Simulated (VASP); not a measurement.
A run of VASP 6.6.1:

Contents of INCAR:

```
ALGO     = Normal         # electronic algorithm
DIPOL    = 0.5 0.5 0.372
EDIFF    = 1E-6           # SCF threshold, eV
ENCUT    = 400            # plane-wave cutoff, eV
GGA      = PE             # functional
GGA_COMPAT= F            
IDIPOL   = 3            
ISIF     = 2              # what is computed and relaxed
ISMEAR   = 0              # smearing method
IVDW     = 12             # dispersion correction
LASPH    = T              # aspherical terms in the spheres
LCHARG   = F              # write CHGCAR
LDIPOL   = T            
LREAL    = F              # projectors in reciprocal space
LWAVE    = F              # write WAVECAR
NBANDS   = 16             # bands
NELM     = 120            # most SCF steps
NELMDL   = -8           
PREC     = Accurate       # precision mode
SIGMA    = 0.05           # smearing width, eV
```

The input KPOINTS:

```
k-points
0
Gamma
  9 9 1
```

POSCAR

```
AlAs
1.0
    4.0381638309      0.0000000000      0.0000000000
   -2.0190819154      3.4971524622      0.0000000000
    0.0000000000      0.0000000000     18.4172773539
Al As
2 2
Direct
    0.3333333333      0.6666666667      0.2692384212
    0.6666666667      0.7777777778      0.4988401476
    0.6666666667      0.3333333333      0.2443357894
    0.3333333333      1.1111111111      0.4739375158
```

Potentials or basis: VASP PAW PBE potentials, release 64 (Al, As).

Launch:

```sh
$ cat potpaw_PBE.64/Al/POTCAR potpaw_PBE.64/As/POTCAR > POTCAR
$ mpirun -np 1 vasp_std > vasp.out
```

Hardware: 1 thread of Intel Xeon 8481C (shared host).

Q: How long does it take, and how much memory?

A: Wall time 2 min on 1 thread of Intel Xeon 8481C (shared host), peak memory 0.35 GiB. Counts: scf iterations 25, k points 41.
